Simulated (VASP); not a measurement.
# Al in VASP: single point with r2SCAN

Aim: the single point of Al with r2SCAN.

All numbers are computed with VASP 6.6.1; they aren't measurements. Logs are shortened: lines on timing, memory, paths and dates and some standing lists are left out, and cuts for length are marked.

**1. The cell of the first run**

The cell holds a sublattice, 1 atom: a = 4.775 Å, b = 4.775 Å, c = 4.775 Å, α = 90.00°, β = 90.00°, γ = 90.00°.

**2. Single point, r2SCAN**

POSCAR reads:

```
Al
1.0
    4.7751872600      0.0000000000      0.0000000000
    0.0000000000      4.7751872600      0.0000000000
    0.0000000000      0.0000000000      4.7751872600
Al
1
Direct
    0.5000000000      0.5000000000      0.5000000000
```

INCAR.step1 reads:

```
SYSTEM = Al
ALGO = Normal ; EDIFF = 1E-5
ENCUT = 440 ; GGA = PE
GGA_COMPAT = .FALSE. ; ISMEAR = 0
LASPH = .TRUE. ; LCHARG = .FALSE.
LREAL = .FALSE. ; LWAVE = .TRUE.
NBANDS = 8 ; NELM = 120
PREC = Accurate ; SIGMA = 0.1
```

INCAR.step2 reads:

```
SYSTEM = Al
ALGO = Normal ; EDIFF = 1E-6
ENCUT = 440 ; GGA_COMPAT = .FALSE.
ISIF = 2 ; ISMEAR = 0
ISTART = 1 ; LASPH = .TRUE.
LCHARG = .FALSE. ; LMIXTAU = .TRUE.
LREAL = .FALSE. ; LWAVE = .FALSE.
METAGGA = R2SCAN ; NBANDS = 8
NELM = 120 ; PREC = Accurate
SIGMA = 0.1
```

KPOINTS reads:

```
k-points
0
G
  8 8 8
  0 0 0
```

Potentials or basis: VASP PAW PBE potentials, release 64 (Al).

Run with:

```
$ cat potpaw_PBE.64/Al/POTCAR > POTCAR
$ cp INCAR.step1 INCAR
$ mpirun -np 1 vasp_std > vasp.out
$ cp INCAR.step2 INCAR
$ mpirun -np 1 vasp_std > vasp.out
```

OUTCAR:

```text
SYSTEM = Al
   EDIFF = 1E-6
   ENCUT = 440
   ISIF = 2
   ISMEAR = 0
   ISTART = 1
   LASPH = .TRUE.
   LREAL = .FALSE.
   METAGGA = R2SCAN
   NELM = 120
   PREC = Accurate

 ion  position               nearest neighbor table
   1  0.500  0.500  0.500-

  LATTYP: Found a simple cubic cell.
 ALAT       =     4.7751872600

  Lattice vectors:

 A1 = (   4.7751872600,   0.0000000000,   0.0000000000)
 A2 = (   0.0000000000,   4.7751872600,   0.0000000000)
 A3 = (   0.0000000000,   0.0000000000,   4.7751872600)

Analysis of symmetry for initial positions (statically):
=====================================================================
 Subroutine PRICEL returns:
 Original cell was already a primitive cell.

 Routine SETGRP: Setting up the symmetry group for a
 simple cubic supercell.

 Subroutine GETGRP returns: Found 48 space group operations
 (whereof 48 operations were pure point group operations)
 out of a pool of 48 trial point group operations.

The static configuration has the point symmetry O_h .

Analysis of symmetry for dynamics (positions and initial velocities):
=====================================================================
 Subroutine PRICEL returns:
 Original cell was already a primitive cell.

 Routine SETGRP: Setting up the symmetry group for a
 simple cubic supercell.

 Subroutine GETGRP returns: Found 48 space group operations
 (whereof 48 operations were pure point group operations)
 out of a pool of 48 trial point group operations.

The dynamic configuration has the point symmetry O_h .

 Subroutine INISYM returns: Found 48 space group operations
 (whereof 48 operations are pure point group operations),
 and found     1 'primitive' translations

----------------------------------------------------------------------------------------

                                     Primitive cell

  volume of cell :     108.8858

  direct lattice vectors                    reciprocal lattice vectors
     4.775187260  0.000000000  0.000000000     0.209415871  0.000000000  0.000000000
     0.000000000  4.775187260  0.000000000     0.000000000  0.209415871  0.000000000
     0.000000000  0.000000000  4.775187260     0.000000000  0.000000000  0.209415871

  length of vectors
     4.775187260  4.775187260  4.775187260     0.209415871  0.209415871  0.209415871

  position of ions in fractional coordinates (direct lattice)
     0.500000000  0.500000000  0.500000000

  ion indices of the primitive-cell ions
   primitive index   ion index
                 1           1

----------------------------------------------------------------------------------------

 KPOINTS: k-points

Automatic generation of k-mesh.
 Grid dimensions read from file:
 generate k-points for:    8    8    8

 Generating k-lattice:

  Cartesian coordinates                     Fractional coordinates (reciprocal lattice)
     0.026176984  0.000000000  0.000000000     0.125000000  0.000000000  0.000000000
     0.000000000  0.026176984  0.000000000     0.000000000  0.125000000  0.000000000
     0.000000000  0.000000000  0.026176984     0.000000000  0.000000000  0.125000000

  Length of vectors
     0.026176984  0.026176984  0.026176984

  Shift w.r.t. Gamma in fractional coordinates (k-lattice)
     0.000000000  0.000000000  0.000000000

 Subroutine IBZKPT returns following result:
 ===========================================

 Found     35 irreducible k-points:

 Following reciprocal coordinates:
            Coordinates               Weight
  0.000000  0.000000  0.000000      1.000000
  0.125000  0.000000  0.000000      6.000000
  0.250000  0.000000  0.000000      6.000000
  0.375000  0.000000  0.000000      6.000000
  0.500000  0.000000  0.000000      3.000000
  0.125000  0.125000  0.000000     12.000000
[... 16 lines left out ...]
  0.375000  0.375000  0.125000     24.000000
  0.500000  0.375000  0.125000     24.000000
 [... further k-points ...]
   k-points           NKPTS =     35   k-points in BZ     NKDIM =     35   number of bands    NBANDS=      8
   number of dos      NEDOS =    301   number of ions     NIONS =      1
   total plane-waves  NPLWV =  46656
   dimension x,y,z NGX =    36 NGY =   36 NGZ =   36
   dimension x,y,z NGXF=    72 NGYF=   72 NGZF=   72
   ions per type =               1
   NGX,Y,Z   is equivalent  to a cutoff of  12.53, 12.53, 12.53 a.u.
   NGXF,Y,Z  is equivalent  to a cutoff of  25.07, 25.07, 25.07 a.u.
 SYSTEM =  Al
   PREC   = accura    normal or accurate (medium, high low for compatibility)
   ISTART =      1    job   : 0-new  1-cont  2-samecut
   ICHARG =      0    charge: 1-file 2-atom 10-const
   ISPIN  =      1    spin polarized calculation?
   LNONCOLLINEAR =      F non collinear calculations
   LSORBIT =      F    spin-orbit coupling
   LASPH  =      T    aspherical Exc in radial PAW
   ENCUT  =  440.0 eV  32.34 Ry    5.69 a.u.   8.17  8.17  8.17*2*pi/ulx,y,z
   NELM   =    120;   NELMIN=  2; NELMDL=  0     # of ELM steps
   EDIFF  = 0.1E-05   stopping-criterion for ELM
   LREAL  =      F    real-space projection
   EDIFFG = 0.1E-04   stopping-criterion for IOM
   NSW    =      0    number of steps for IOM
   IBRION =     -1    ionic relax: 0-MD 1-quasi-New 2-CG
   NFREE  =      0    steps in history (QN), initial steepest desc. (CG)
   ISIF   =      2    stress and relaxation
   ISYM   =      2    0-nonsym 1-usesym 2-fastsym
   POTIM  = 0.5000    time-step for ionic-motion
   TEBEG  =    0.0;   TEEND  =   0.0 temperature during run
   PSTRESS=    0.0 pullay stress
   NELECT =       3.0000    total number of electrons
   NUPDOWN=      -1.0000    fix difference up-down
   EMIN   =  10.00;   EMAX   =-10.00  energy-range for DOS
   EFERMI =   0.00;   METHOD = LEGACY
   ISMEAR =     0;   SIGMA  =   0.10  broadening in eV -4-tet -1-fermi 0-gaus
   EFERMI_NEDOS =   21; number of points for ismear=-14 and -15
   IALGO  =     38    algorithm
   IMIX   =      4    mixing-type and parameters
     AMIX     =   0.40;   BMIX     =  1.00
     AMIX_MAG =   1.60;   BMIX_MAG =  1.00
  volume/ion in A,a.u.               =     108.89       734.80
  Fermi-wavevector in a.u.,A,eV,Ry     =   0.494453  0.934380  3.326401  0.244484
  Thomas-Fermi vector in A             =   1.499396
   LORBIT       =      0    0 simple, 1 ext, 2 COOP (PROOUT), +10 PAW based schemes
   METAGGA = R2SCAN    functional components
   LHFCALC =     F    Hartree Fock is set to
   AEXX    =    0.0000 exact exchange contribution
   IVDW    =     0    specifies the selected vdW correction
   LEPSILON=     F    determine dielectric tensor
   LRPA    =     F    only Hartree local field effects (RPA)
 non-spin polarized calculation
 Gauss-broadening in eV      SIGMA  =   0.10
  energy-cutoff  :      440.00
  volume of cell :      108.89
 maximum number of plane-waves:      2302
 NGX is ok and might be reduce to    36

 number of electron       3.0000000 magnetization

 Free energy of the ion-electron system (eV)
  ---------------------------------------------------
  ext. energy  EPLUGINS =         0.00000000
  ---------------------------------------------------
  free energy    TOTEN  =        -3.60945820 eV

  energy without entropy =       -3.59707715  energy(sigma->0) =       -3.60326768

 E-fermi :  -1.3835     XC(G=0):  -4.6775

 val. band max:       -1.3866464720   @ k =   0.5000   0.5000   0.1250
 cond. band min:      -1.3525816554   @ k =   0.3750   0.3750   0.0000
 fundamental gap:      0.0340648165
 Fermi energy:        -1.3835302934

 k-point     1 :       0.0000    0.0000    0.0000
  band No.  band energies     occupation
      1      -6.5933      2.00000
      2       0.3295      0.00000
      3       0.3295      0.00000
      4       0.3295      0.00000
      5       2.2139      0.00000
      6       3.7203      0.00000
      7       3.7203      0.00000
      8       8.3551      0.00000

 k-point     2 :       0.1250    0.0000    0.0000
  band No.  band energies     occupation
      1      -6.5399      2.00000
      2      -0.2182      0.00000
      3       0.3718      0.00000
      4       0.3718      0.00000
      5       2.5193      0.00000
      6       3.8010      0.00000
      7       4.2086      0.00000
      8       7.4789      0.00000

 k-point     3 :       0.2500    0.0000    0.0000
  band No.  band energies     occupation
      1      -6.3999      2.00000
      2      -1.0962      0.00005
      3       0.4804      0.00000
      4       0.4804      0.00000
      5       2.9538      0.00000
      6       4.0257      0.00000
      7       5.1036      0.00000
      8       6.5265      0.00000

 k-point     4 :       0.3750    0.0000    0.0000
  band No.  band energies     occupation
      1      -6.2397      2.00000
      2      -1.7638      2.00000
      3       0.6003      0.00000
      4       0.6003      0.00000
      5       3.4492      0.00000
      6       4.3186      0.00000
      7       4.9996      0.00000
      8       5.8699      0.00000

 k-point     5 :       0.5000    0.0000    0.0000
  band No.  band energies     occupation
      1      -6.1655      2.00000
      2      -2.0138      2.00000
      3       0.6539      0.00000
      4       0.6539      0.00000
      5       3.8360      0.00000
      6       4.4764      0.00000
      7       4.5741      0.00000
      8       5.6337      0.00000
[... 177 lines left out ...]
 k-point    22 :       0.5000    0.2500    0.1250
  band No.  band energies     occupation
      1      -5.9356      2.00000
      2      -1.7053      1.99999
      3      -0.5342      0.00000
      4       0.3696      0.00000
      5       2.9716      0.00000
      6       4.6656      0.00000
      7       4.9499      0.00000
      8       5.9671      0.00000

 k-point    23 :       0.3750    0.3750    0.1250
  band No.  band energies     occupation
      1      -5.8573      2.00000
      2      -1.2934      0.20234
      3      -1.2149      0.01708
      4       0.4361      0.00000
      5       2.5129      0.00000
      6       4.8006      0.00000
      7       5.2916      0.00000
      8       5.6453      0.00000

 k-point    24 :       0.5000    0.3750    0.1250
  band No.  band energies     occupation
      1      -5.7888      2.00000
      2      -1.4916      1.87347
      3      -1.1532      0.00113
      4       0.4955      0.00000
      5       2.2393      0.00000
      6       4.9406      0.00000
      7       5.1261      0.00000
      8       5.7281      0.00000

 [... further k-points ...]

------------------------ aborting loop because EDIFF is reached ----------------------------------------

  FORCE on cell =-STRESS in cart. coord.  units (eV):
  Direction    XX          YY          ZZ          XY          YZ          ZX
  --------------------------------------------------------------------------------------
  -------------------------------------------------------------------------------------
  Total       -1.1741939     -1.1741939     -1.1741939      0.0000000      0.0000000      0.0000000
  in kB      -17.2774317    -17.2774317    -17.2774317      0.0000000      0.0000000      0.0000000
  external PRESSURE =     -17.2774317 kB  Pullay stress =       0.0000000 kB

 VOLUME and BASIS-vectors are now :
 -----------------------------------------------------------------------------
  energy-cutoff  :      440.00
  volume of cell :      108.89
      direct lattice vectors                 reciprocal lattice vectors
     4.775187260  0.000000000  0.000000000     0.209415871  0.000000000  0.000000000
     0.000000000  4.775187260  0.000000000     0.000000000  0.209415871  0.000000000
     0.000000000  0.000000000  4.775187260     0.000000000  0.000000000  0.209415871

 POSITION                                       TOTAL-FORCE (eV/Angst)
 -----------------------------------------------------------------------------------
      2.38759      2.38759      2.38759         0.000000      0.000000      0.000000
 -----------------------------------------------------------------------------------
    total drift:                               -0.000000      0.000000      0.000000

  FREE ENERGIE OF THE ION-ELECTRON SYSTEM (eV)
  ---------------------------------------------------
  free  energy   TOTEN  =        -3.6094582022 eV

  energy  without entropy=       -3.5970771479  energy(sigma->0) =       -3.60326768
```

Run time: 39 s. Hardware: 1 thread of Intel Xeon 6975P-C (Granite Rapids), shared host; peak memory 0.21 GiB.

What came out:

```
Free energy            : -3.6095 eV
Pressure               : -1.7 GPa
Band gap on the k mesh : zero (an odd number of electrons rules out a gap without spin polarisation)
```

Levels at points of the mesh, in eV from the Fermi level:
```tsv
k point	band 1	band 2	band 3	band 4
(0.00, 0.00, 0.00)	-5.21	1.71	1.71	1.71
(0.50, 0.00, 0.00)	-4.78	-0.63	2.04	2.04
(0.50, 0.50, 0.00)	-4.39	-0.06	-0.06	2.32
(0.50, 0.50, 0.50)	-4.01	0.41	0.41	0.41
```

Caveat: the PAW data sets were made with another functional, which shifts forces and pressure a little.

The gap in the log of VASP goes by the Fermi energy; the results here count the filled bands.